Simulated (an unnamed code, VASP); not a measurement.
**MgSe in VASP and in the unnamed code**

```
Mg Se
1.0
     0.00000    2.99732    2.99732
     2.99732    0.00000    2.99732
     2.99732    2.99732    0.00000
Mg Se
1 1
Cartesian
  0.0000 0.0000 0.0000
  1.4987 1.4987 1.4987
```

Alike in both runs: functional PBE; k mesh 8 × 8 × 8; occupations gaussian, width 0.02 eV; no spin polarisation.

The unnamed code relaxed the structure, and its values are those at the end. VASP's run is a single point on that final structure, the one shown.

```csv
,VASP,unnamed code
version,VASP 6.6.1,unnamed code
potentials or method,"VASP PAW PBE potentials, release 64 (Mg, Se), cutoff 600 eV","scalar-relativistic, plane waves, PAW"
valence electrons in the cell,8,26
```

|  | VASP | unnamed code | unnamed code less VASP |
| --- | --- | --- | --- |
| gap on the k mesh at the Fermi level (eV) | 2.54 | 2.54 | +0.008 |
| least direct gap on the mesh (eV) | 2.54 | 2.54 | +0.008 |
| pressure (GPa) | 0.0 | 0.0 | +0.05 |

VASP's potentials hold 8 valence electrons a cell and the unnamed code's 26, so a difference there can come from the potentials and not from the codes.

Run times:

- unnamed code: 3.8 s of wall time on 2 threads of an Intel Xeon 6975P-C (Granite Rapids), started by `dft run input.yaml --threads 2 --pin off --max-ram 5120MiB --backend cpu --events-out ev --progress --plain --runs-dir out`.

Each run was timed once on a host shared with other jobs, which can slow it. The unnamed code's time covers its whole relaxation, of 4 steps. The unnamed code was a development build. These times show the scale of the cost.
